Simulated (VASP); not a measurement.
SiTeS: single point with PBE+D3(BJ)

SiTeS, a slab with vacuum:

```
Si S Te
1.0
     3.18681    0.00000    0.00000
    -1.59341    2.75986    0.00000
     0.00000    0.00000   32.00000
Si S Te
1 1 1
Direct
  0.00000 0.00000 0.50000
  0.33333 0.66667 0.54223
  0.66667 0.33333 0.45777
```

- Program: VASP 6.6.1
- Task: single point
- Functional: PBE
- Dispersion: D3(BJ)
- Potentials or basis: VASP PAW PBE potentials, release 64 (Si, S, Te)
- Cutoff: 400 eV
- k mesh: 6 × 6 × 1
- Occupations: gaussian, width 0.1 eV
- Spin: no spin polarisation

The largest force is 8.494 eV/Å. The band gap on the k mesh is zero (bands 8 and 9 overlap by 0.29 eV) and the dispersion energy per atom is -0.360 eV.

Forces in eV/Å, atoms in the order of the input:
```
Si   0.000  0.000  7.821
S    0.000  0.000  0.673
Te   0.000  0.000 -8.494
```

Levels at points of the mesh, in eV from the Fermi level:
```csv
k point,band 6,band 7,band 8,band 9,band 10,band 11
"(0.00, 0.00, 0.00)",-1.34,0.03,0.03,2.93,3.87,4.17
"(0.50, 0.00, 0.00)",-4.08,-2.40,-1.25,-0.27,2.91,3.57
```

Run time: 60 s on 1 thread of Intel Xeon 8481C, with other jobs on the host, peak memory 0.34 GiB.

Caveat: the k points lie up to 0.38 Å⁻¹ apart; spin-orbit coupling is left out, which moves the levels of the heavy elements.
